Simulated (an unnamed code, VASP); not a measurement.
# TiO2 in VASP and in the unnamed code

Contents of INCAR:

```
SYSTEM = TiO2
PREC     = Accurate       ! precision mode
ENCUT    = 520            ! plane-wave cutoff, eV
EDIFF    = 1E-6           ! SCF threshold, eV
ISMEAR   = -1             ! smearing method
SIGMA    = 0.02           ! smearing width, eV
LREAL    = .FALSE.        ! projectors in reciprocal space
LASPH    = .TRUE.         ! aspherical terms in the spheres
NELM     = 60             ! most SCF steps
ALGO     = Normal         ! electronic algorithm
ISIF     = 2              ! what is computed and relaxed
LWAVE    = .FALSE.        ! write WAVECAR
LCHARG   = .FALSE.        ! write CHGCAR
GGA      = PE             ! functional
IBRION   = 2              ! ionic algorithm
NSW      = 80             ! ionic steps
EDIFFG   = -0.02          ! ionic threshold
KPAR     = 2
```

KPOINTS

```
Automatic mesh
0
G
  5 5 5
  0 0 0
```

Contents of POSCAR:

```
TiO2
1.0
    4.5150000000      0.0000000000      0.0000000000
    0.0000000000      5.4970000000      0.0000000000
    0.0000000000      0.0000000000      4.9390000000
Ti O
4 8
Direct
    0.0000000000      0.1710000000      0.2500000000
    0.5000000000      0.3290000000      0.7500000000
    0.0000000000      0.8290000000      0.7500000000
    0.5000000000      0.6710000000      0.2500000000
    0.2860000000      0.3760000000      0.4120000000
    0.2140000000      0.1240000000      0.9120000000
    0.7860000000      0.1240000000      0.5880000000
    0.7140000000      0.3760000000      0.0880000000
    0.7140000000      0.6240000000      0.5880000000
    0.7860000000      0.8760000000      0.0880000000
    0.2140000000      0.8760000000      0.4120000000
    0.2860000000      0.6240000000      0.9120000000
```

Input for the unnamed code:

```yaml
crystal:
  lattice:
    - [4.515, 0.0, 0.0]
    - [0.0, 5.497, 0.0]
    - [0.0, 0.0, 4.939]
  atoms:
    - { symbol: Ti, position: [0.0, 0.171, 0.25] }
    - { symbol: Ti, position: [0.5, 0.329, 0.75] }
    - { symbol: Ti, position: [0.0, 0.829, 0.75] }
    - { symbol: Ti, position: [0.5, 0.671, 0.25] }
    - { symbol: O, position: [0.286, 0.376, 0.412] }
    - { symbol: O, position: [0.214, 0.124, 0.912] }
    - { symbol: O, position: [0.786, 0.124, 0.588] }
    - { symbol: O, position: [0.714, 0.376, 0.088] }
    - { symbol: O, position: [0.714, 0.624, 0.588] }
    - { symbol: O, position: [0.786, 0.876, 0.088] }
    - { symbol: O, position: [0.214, 0.876, 0.412] }
    - { symbol: O, position: [0.286, 0.624, 0.912] }
kpoints:
  mp_grid: { grid: [5, 5, 5] }
scf:
  occupations: { method: fermi_dirac, width: 0.02 }
hamiltonian:
  xc: pbe
  pseudopotentials: { kind: paw, frozen_core: stored }
output:
  forces: true
  stress: true
  populations: true
  efg: { quadrupole_moments_barn: { Ti: 0.247, O: -0.02558 } }
relax:
  f_tol: 0.02
  max_steps: 60
```

Alike in both runs: task relaxation of the atoms; functional PBE; k mesh 5 × 5 × 5; occupations fermi-dirac, width 0.02 eV; no spin polarisation.

|  | VASP | unnamed code |
| --- | --- | --- |
| version | VASP 6.6.1 | unnamed code |
| potentials or method | VASP PAW PBE potentials, release 64 (Ti_sv, O) | plane-wave PAW, scalar-relativistic |
| plane-wave cutoff (eV) | 520 | 420 |
| valence electrons in the cell | 96 | 96 |

VASP gave:

* gap on the k mesh at the Fermi level, each at its own relaxed structure (eV): 2.63

Estimate the unnamed code's values.

gap on the k mesh at the Fermi level, each at its own relaxed structure (eV): 2.66.

The unnamed code's warnings: stress scf threshold loose.

Time and hardware:

|  | VASP | unnamed code |
| --- | --- | --- |
| wall time | not given | 23 s |
| run on | 2 cores (one MPI rank each) | 1 thread |
| processor | Intel Xeon Platinum 8259CL (Skylake/Cascade Lake) | AMD EPYC 9R14 (Zen 4) |
| launch command | `mpirun -np 2 vasp_std > vasp.out` | `dft run input.yaml --threads 1 --pin off --max-ram 3072MiB --backend cpu --events-out ev --progress --plain --runs-dir out` |

Each run was timed once on a shared host, so it is rough. The unnamed code's time covers its whole relaxation, of 5 steps. The unnamed code was a development build.
